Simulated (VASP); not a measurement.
# CaF2: single point with revPBE

Crystal: CaF2.

```
Ca F
1.0
     3.74957    0.00000    0.00000
     0.00000    3.74957    0.00000
     0.00000    0.00000    3.02289
Ca F
1 2
Direct
  0.00000 0.00000 0.50000
  0.50000 0.00000 0.00000
  0.00000 0.50000 0.00000
```

```json
{
 "Program": "VASP 6.6.1",
 "Task": "single point",
 "Functional": "revPBE",
 "Potentials or basis": "VASP PAW PBE potentials, release 64 (Ca_sv, F)",
 "Cutoff": "600 eV",
 "k mesh": "7 × 7 × 9",
 "Occupations": "fermi-dirac, width 0.05 eV",
 "Spin": "no spin polarisation",
 "Dipole correction": "no",
 "Further INCAR settings": "ALGO = Normal; EDIFF = 1e-06; NBANDS = 19"
}
```

```
Pressure               : 2.9 GPa
Band gap on the k mesh : 5.34 eV, indirect (least direct gap 5.87 eV)
```

Stress tensor (GPa, compression positive):
```
2.84 0.00 0.00
0.00 2.84 0.00
0.00 0.00 2.94
```

Levels at points of the mesh, in eV from the valence-band top:
```tsv
k point	band 9	band 10	band 11	band 12	band 13	band 14	band 15	band 16
(0.00, 0.00, 0.00)	-1.38	-1.01	-0.53	-0.53	5.34	6.78	7.70	8.37
```

Wall time 58 s on 1 thread of Intel Xeon 8259CL, with other jobs on the host, peak memory 0.19 GiB.

Caveat: the PAW data sets were made with another functional, which shifts forces and pressure a little. A k mesh can miss the band edges.
